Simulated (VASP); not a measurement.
Input of a VASP 6.6.1 run:

INCAR

```
PREC = Accurate
ENCUT = 520
EDIFF = 1E-8
ISMEAR = -1
SIGMA = 0.02
LREAL = False
LASPH = True
NELM = 120
ALGO = Normal
ISIF = 2
LWAVE = False
LCHARG = False
GGA = RE
IVDW = 12
LEFG = True
NBANDS = 15
GGA_COMPAT = False
```

File KPOINTS:

```
Automatic mesh
0
Gamma
  6 6 6
```

Contents of POSCAR:

```
SrO
1.0
    0.0000000000      2.5663000000      2.5663000000
    2.5663000000      0.0000000000      2.5663000000
    2.5663000000      2.5663000000      0.0000000000
Sr O
1 1
Direct
    0.5000000000      0.5000000000      0.5000000000
    0.0000000000      0.0000000000      0.0000000000
```

Potentials or basis: VASP PAW PBE potentials, release 64 (Sr_sv, O).

Command:

```bash
$ cat potpaw_PBE.64/Sr_sv/POTCAR potpaw_PBE.64/O/POTCAR > POTCAR
$ mpirun -np 1 vasp_std > vasp.out
```

(1) Predict the dispersion energy per atom.

(2) Estimate the pressure.

## Answers

(1) -0.444 eV.

(2) 1.8 GPa.

Caveat: three body term missing; the PAW data sets were made with another functional, which shifts forces and pressure a little.

Cost: the VASP run behind this (2 atoms in its input) needed 14 s on one MPI rank of Intel Xeon 8481C. The host was shared, so the time is rough.
